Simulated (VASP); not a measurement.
# Fe (Fd-3m) in VASP: single point with PBE

Aim: the single point of Fe with PBE.

Program: VASP 6.6.1. These are calculated values, not measurements. Logs are shortened: lines on timing, memory, paths and dates and some standing lists are left out, and cuts for length are marked.

**1. The cell of the first run**

Symmetry: Fd-3m, No. 227, cubic system. Conventional cell: a = 4.880 Å, b = 4.880 Å, c = 4.880 Å, α = 90.00°, β = 90.00°, γ = 90.00°. Fe (site symmetry -43m) has 4 Fe at 2.11 Å within 2.8 Å.

**2. Single point, PBE**

Contents of INCAR:

```
PREC     = Accurate       # precision mode
ENCUT    = 520            # plane-wave cutoff, eV
EDIFF    = 1E-6           # SCF threshold, eV
ISMEAR   = -1             # smearing method
SIGMA    = 0.13605693000000002 # smearing width, eV
LREAL    = F              # projectors in reciprocal space
LASPH    = T              # aspherical terms in the spheres
NELM     = 80             # most SCF steps
ALGO     = Normal         # electronic algorithm
ISIF     = 2              # what is computed and relaxed
LWAVE    = F              # write WAVECAR
LCHARG   = F              # write CHGCAR
GGA      = PE             # functional
NBANDS   = 15             # bands
```

Contents of KPOINTS:

```
Automatic mesh
0
Gamma
  9 9 9
```

Contents of POSCAR:

```
Fe
1.0
    0.0000000000      2.4399561042      2.4399561042
    2.4399561042      0.0000000000      2.4399561042
    2.4399561042      2.4399561042      0.0000000000
Fe
2
Direct
    0.0000000000      0.0000000000      0.0000000000
    0.2500000000      0.2500000000      0.2500000000
```

Potentials or basis: VASP PAW PBE potentials, release 64 (Fe).

Command:

```console
cat potpaw_PBE.64/Fe/POTCAR > POTCAR
mpirun -np 1 vasp_std > vasp.out
```

OUTCAR:

```text
PREC = Accurate
   ENCUT = 520
   EDIFF = 1E-6
   ISMEAR = -1
   LREAL = F
   LASPH = T
   NELM = 80
   ISIF = 2
   GGA = PE

 ion  position               nearest neighbor table
   1  0.000  0.000  0.000-   2 2.11   2 2.11   2 2.11   2 2.11
   2  0.250  0.250  0.250-   1 2.11   1 2.11   1 2.11   1 2.11

  LATTYP: Found a face centered cubic cell.
 ALAT       =     4.8799122084

  Lattice vectors:

 A1 = (   0.0000000000,   2.4399561042,   2.4399561042)
 A2 = (   2.4399561042,   0.0000000000,   2.4399561042)
 A3 = (   2.4399561042,   2.4399561042,   0.0000000000)

Analysis of symmetry for initial positions (statically):
=====================================================================
 Subroutine PRICEL returns:
 Original cell was already a primitive cell.

 Routine SETGRP: Setting up the symmetry group for a
 face centered cubic supercell.

 Subroutine GETGRP returns: Found 48 space group operations
 (whereof 24 operations were pure point group operations)
 out of a pool of 48 trial point group operations.

The static configuration has the point symmetry T_d .
 The point group associated with its full space group is O_h .

Analysis of symmetry for dynamics (positions and initial velocities):
=====================================================================
 Subroutine PRICEL returns:
 Original cell was already a primitive cell.

 Routine SETGRP: Setting up the symmetry group for a
 face centered cubic supercell.

 Subroutine GETGRP returns: Found 48 space group operations
 (whereof 24 operations were pure point group operations)
 out of a pool of 48 trial point group operations.

The dynamic configuration has the point symmetry T_d .
 The point group associated with its full space group is O_h .

 Subroutine INISYM returns: Found 48 space group operations
 (whereof 24 operations are pure point group operations),
 and found     1 'primitive' translations

----------------------------------------------------------------------------------------

                                     Primitive cell

  volume of cell :      29.0520

  direct lattice vectors                    reciprocal lattice vectors
     0.000000000  2.439956104  2.439956104    -0.204921719  0.204921719  0.204921719
     2.439956104  0.000000000  2.439956104     0.204921719 -0.204921719  0.204921719
     2.439956104  2.439956104  0.000000000     0.204921719  0.204921719 -0.204921719

  length of vectors
     3.450619014  3.450619014  3.450619014     0.354934829  0.354934829  0.354934829

  position of ions in fractional coordinates (direct lattice)
     0.000000000  0.000000000  0.000000000
     0.250000000  0.250000000  0.250000000

  ion indices of the primitive-cell ions
   primitive index   ion index
                 1           1
                 2           2

----------------------------------------------------------------------------------------

 KPOINTS: Automatic mesh

Automatic generation of k-mesh.
 Grid dimensions read from file:
 generate k-points for:    9    9    9

 Generating k-lattice:

  Cartesian coordinates                     Fractional coordinates (reciprocal lattice)
    -0.022769080  0.022769080  0.022769080     0.111111111  0.000000000  0.000000000
     0.022769080 -0.022769080  0.022769080     0.000000000  0.111111111  0.000000000
     0.022769080  0.022769080 -0.022769080     0.000000000  0.000000000  0.111111111

  Length of vectors
     0.039437203  0.039437203  0.039437203

  Shift w.r.t. Gamma in fractional coordinates (k-lattice)
     0.000000000  0.000000000  0.000000000

 Subroutine IBZKPT returns following result:
 ===========================================

 Found     35 irreducible k-points:

 Following reciprocal coordinates:
            Coordinates               Weight
  0.000000  0.000000  0.000000      1.000000
  0.111111  0.000000  0.000000      8.000000
  0.222222  0.000000  0.000000      8.000000
  0.333333  0.000000  0.000000      8.000000
  0.444444  0.000000  0.000000      8.000000
  0.111111  0.111111  0.000000      6.000000
[... 16 lines left out ...]
 -0.333333  0.333333  0.000000     12.000000
  0.444444  0.444444  0.000000      6.000000
 [... further k-points ...]
   k-points           NKPTS =     35   k-points in BZ     NKDIM =     35   number of bands    NBANDS=     15
   number of dos      NEDOS =    301   number of ions     NIONS =      2
   total plane-waves  NPLWV =  21952
   dimension x,y,z NGX =    28 NGY =   28 NGZ =   28
   dimension x,y,z NGXF=    56 NGYF=   56 NGZF=   56
   ions per type =               2
   NGX,Y,Z   is equivalent  to a cutoff of  13.49, 13.49, 13.49 a.u.
   NGXF,Y,Z  is equivalent  to a cutoff of  26.98, 26.98, 26.98 a.u.
 SYSTEM =  unknown system
   PREC   = accura    normal or accurate (medium, high low for compatibility)
   ISTART =      0    job   : 0-new  1-cont  2-samecut
   ICHARG =      2    charge: 1-file 2-atom 10-const
   ISPIN  =      1    spin polarized calculation?
   LNONCOLLINEAR =      F non collinear calculations
   LSORBIT =      F    spin-orbit coupling
   LASPH  =      T    aspherical Exc in radial PAW
   ENCUT  =  520.0 eV  38.22 Ry    6.18 a.u.   6.42  6.42  6.42*2*pi/ulx,y,z
   NELM   =     80;   NELMIN=  2; NELMDL= -5     # of ELM steps
   EDIFF  = 0.1E-05   stopping-criterion for ELM
   LREAL  =      F    real-space projection
   EDIFFG = 0.1E-04   stopping-criterion for IOM
   NSW    =      0    number of steps for IOM
   IBRION =     -1    ionic relax: 0-MD 1-quasi-New 2-CG
   NFREE  =      0    steps in history (QN), initial steepest desc. (CG)
   ISIF   =      2    stress and relaxation
   ISYM   =      2    0-nonsym 1-usesym 2-fastsym
   POTIM  = 0.5000    time-step for ionic-motion
   TEBEG  =    0.0;   TEEND  =   0.0 temperature during run
   PSTRESS=    0.0 pullay stress
   NELECT =      16.0000    total number of electrons
   NUPDOWN=      -1.0000    fix difference up-down
   EMIN   =  10.00;   EMAX   =-10.00  energy-range for DOS
   EFERMI =   0.00;   METHOD = LEGACY
   ISMEAR =    -1;   SIGMA  =   0.14  broadening in eV -4-tet -1-fermi 0-gaus
   EFERMI_NEDOS =   21; number of points for ismear=-14 and -15
   IALGO  =     38    algorithm
   IMIX   =      4    mixing-type and parameters
     AMIX     =   0.40;   BMIX     =  1.00
     AMIX_MAG =   1.60;   BMIX_MAG =  1.00
  volume/ion in A,a.u.               =      14.53        98.03
  Fermi-wavevector in a.u.,A,eV,Ry     =   1.341908  2.535839 24.500251  1.800718
  Thomas-Fermi vector in A             =   2.470104
   LORBIT       =      0    0 simple, 1 ext, 2 COOP (PROOUT), +10 PAW based schemes
   GGA     = PE    functional components
   LHFCALC =     F    Hartree Fock is set to
   AEXX    =    0.0000 exact exchange contribution
   IVDW    =     0    specifies the selected vdW correction
   LEPSILON=     F    determine dielectric tensor
   LRPA    =     F    only Hartree local field effects (RPA)
 non-spin polarized calculation
  energy-cutoff  :      520.00
  volume of cell :       29.05
 maximum number of plane-waves:       797
 NGX is ok and might be reduce to    28
   NGX = 13   NGY = 13   NGZ = 13

 number of electron      16.0000006 magnetization

 Free energy of the ion-electron system (eV)
  ---------------------------------------------------
  ext. energy  EPLUGINS =         0.00000000
  ---------------------------------------------------
  free energy    TOTEN  =       -14.06891612 eV

  energy without entropy =      -13.91363866  energy(sigma->0) =      -13.99127739

 E-fermi :   3.5777     XC(G=0): -11.4948

 val. band max:        3.5721332401   @ k =  -0.2222   0.1111   0.0000
 cond. band min:       3.5854995863   @ k =   0.3333   0.1111   0.0000
 fundamental gap:      0.0133663462
 Fermi energy:         3.5777014202

 k-point     1 :       0.0000    0.0000    0.0000
  band No.  band energies     occupation
      1      -3.0682      2.00000
      2       0.8424      2.00000
      3       0.8424      2.00000
      4       1.1373      2.00000
      5       1.1373      2.00000
      6       1.1373      2.00000
      7       3.1732      1.90269
      8       3.1732      1.90269
      9       3.1732      1.90269
     10       4.7860      0.00028
     11       4.7860      0.00028
     12      17.8065      0.00000
     13      17.8065      0.00000
     14      17.8065      0.00000
     15      18.0435      0.00000

 k-point     2 :       0.1111    0.0000    0.0000
  band No.  band energies     occupation
      1      -2.8157      2.00000
      2       0.7283      2.00000
      3       0.7283      2.00000
      4       1.1530      2.00000
      5       1.3150      2.00000
      6       1.3150      2.00000
      7       3.0373      1.96303
      8       3.1577      1.91271
      9       3.1577      1.91271
     10       4.7839      0.00028
     11       4.7839      0.00028
     12      14.4989      0.00000
     13      16.5891      0.00000
     14      16.5891      0.00000
     15      18.2384      0.00000

 k-point     3 :       0.2222    0.0000    0.0000
  band No.  band energies     occupation
      1      -2.0923      2.00000
      2       0.6544      2.00000
      3       0.6544      2.00000
      4       1.2257      2.00000
      5       1.4952      2.00000
      6       1.4952      2.00000
      7       2.6712      1.99745
      8       3.1976      1.88469
      9       3.1976      1.88469
     10       4.7599      0.00034
     11       4.7599      0.00034
     12      11.2049      0.00000
     13      15.5287      0.00000
     14      15.5287      0.00000
     15      17.3315      0.00000
[... 343 lines left out ...]
 k-point    23 :      -0.3333    0.3333    0.0000
  band No.  band energies     occupation
      1      -0.0532      2.00000
      2       0.5380      2.00000
      3       0.8300      2.00000
      4       1.4598      2.00000
      5       1.7877      2.00000
      6       2.3461      1.99977
      7       2.7629      1.99500
      8       2.7853      1.99411
      9       4.6671      0.00067
     10       4.8402      0.00019
     11       4.8978      0.00012
     12       6.9872      0.00000
     13       7.4009      0.00000
     14      11.4008      0.00000
     15      15.3026      0.00000

 k-point    24 :       0.4444    0.4444    0.0000
  band No.  band energies     occupation
      1      -0.0227      2.00000
      2       0.1877      2.00000
      3       1.2025      2.00000
      4       1.2025      2.00000
      5       1.7680      2.00000
      6       2.3893      1.99968
      7       2.4953      1.99930
      8       3.1851      1.89422
      9       4.6377      0.00083
     10       4.6377      0.00083
     11       5.5643      0.00000
     12       7.4159      0.00000
     13       9.1825      0.00000
     14       9.1825      0.00000
     15      14.8349      0.00000

 [... further k-points ...]
[... 5 lines left out ...]
  --------------------------------------------------------------------------------------
  -------------------------------------------------------------------------------------
  Total       -0.2839259     -0.2839259     -0.2839259      0.0000000     -0.0000000      0.0000000
  in kB      -15.6581183    -15.6581183    -15.6581183      0.0000000     -0.0000000      0.0000000
  external PRESSURE =     -15.6581183 kB  Pullay stress =       0.0000000 kB

 VOLUME and BASIS-vectors are now :
 -----------------------------------------------------------------------------
  energy-cutoff  :      520.00
  volume of cell :       29.05
      direct lattice vectors                 reciprocal lattice vectors
     0.000000000  2.439956104  2.439956104    -0.204921719  0.204921719  0.204921719
     2.439956104  0.000000000  2.439956104     0.204921719 -0.204921719  0.204921719
     2.439956104  2.439956104  0.000000000     0.204921719  0.204921719 -0.204921719

 POSITION                                       TOTAL-FORCE (eV/Angst)
 -----------------------------------------------------------------------------------
      0.00000      0.00000      0.00000         0.000000      0.000000      0.000000
      1.21998      1.21998      1.21998        -0.000000     -0.000000     -0.000000
 -----------------------------------------------------------------------------------
    total drift:                                0.000000      0.000000      0.000000

  FREE ENERGIE OF THE ION-ELECTRON SYSTEM (eV)
  ---------------------------------------------------
  free  energy   TOTEN  =       -14.0689161220 eV

  energy  without entropy=      -13.9136386606  energy(sigma->0) =      -13.99127739
```

Wall time 31 s (1 thread of Intel Xeon 6975P-C, shared host); peak memory 0.16 GiB.

Results:

| Quantity | Value |
| --- | --- |
| Free energy | -14.0689 eV |
| Pressure | -1.6 GPa |
| Band gap on the k mesh | zero (band 8 reaches 3.83 eV, above the bottom of band 9 at 3.16 eV) |

Levels at points of the mesh, in eV from the Fermi level:
| k point | band 5 | band 6 | band 7 | band 8 | band 9 | band 10 | band 11 | band 12 |
| --- | --- | --- | --- | --- | --- | --- | --- | --- |
| (0.00, 0.00, 0.00) | -2.44 | -2.44 | -0.40 | -0.40 | -0.40 | 1.21 | 1.21 | 14.23 |

Caveat: the run has no spin polarisation.
